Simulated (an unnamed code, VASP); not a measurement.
**HfGa2As2 in VASP and in the unnamed code**

```
CELL_PARAMETERS angstrom
4.32860 0.00000 0.00000
-2.16430 3.74867 0.00000
0.00000 0.00000 8.73698
ATOMIC_POSITIONS crystal
Hf 0.00000 0.00000 0.50000
Ga 0.00000 0.00000 0.81592
Ga 0.00000 0.00000 0.18408
As 0.33333 0.66667 0.00000
As 0.66667 0.33333 0.00000
```

Alike in both runs: functional PBE; k mesh 12 × 12 × 4; occupations gaussian, width 0.1 eV; no spin polarisation.

The unnamed code relaxed the structure, and its values are those at the end. VASP's run is a single point on that final structure, the one shown.

```csv
,VASP,unnamed code
version,VASP 6.6.1,unnamed code
potentials or method,"VASP PAW PBE potentials, release 64 (Hf_pv, Ga_d, As)","scalar-relativistic, plane waves, PAW"
plane-wave cutoff (eV),520,420
valence electrons in the cell,46,82
```

|  | VASP | unnamed code | unnamed code less VASP |
| --- | --- | --- | --- |
| gap on the k mesh at the Fermi level (eV) | none | none | - |
| pressure (GPa) | 0.1 | 0.0 | -0.11 |
| rms of the force components (eV/Å) | 0.012 | 0.001 | -0.0112 |

A gap of «none» marks a metal or a gap that the smearing closes. The functional is the same, so the differences come from potentials, cutoffs and numerics. VASP's potentials hold 46 valence electrons a cell and the unnamed code's 82, so a difference there can come from the potentials and not from the codes.

Neither program's run includes spin-orbit coupling.

Time and hardware:

|  | VASP | unnamed code |
| --- | --- | --- |
| wall time | not given | 110 s |
| run on | 1 core | 1 thread |
| processor | virtual AMD Turin | Intel Xeon 6975P-C (Granite Rapids) |
| launch command | `mpirun -np 1 vasp_std > vasp.out` | `dft run input.yaml --threads 1 --pin off --max-ram 2560MiB --backend cpu --events-out ev --progress --plain --runs-dir out` |

Each run was timed once on a shared host, so it is rough. The unnamed code's time covers its whole relaxation, of 9 steps. The unnamed code was a development build. These times show the scale of the cost.
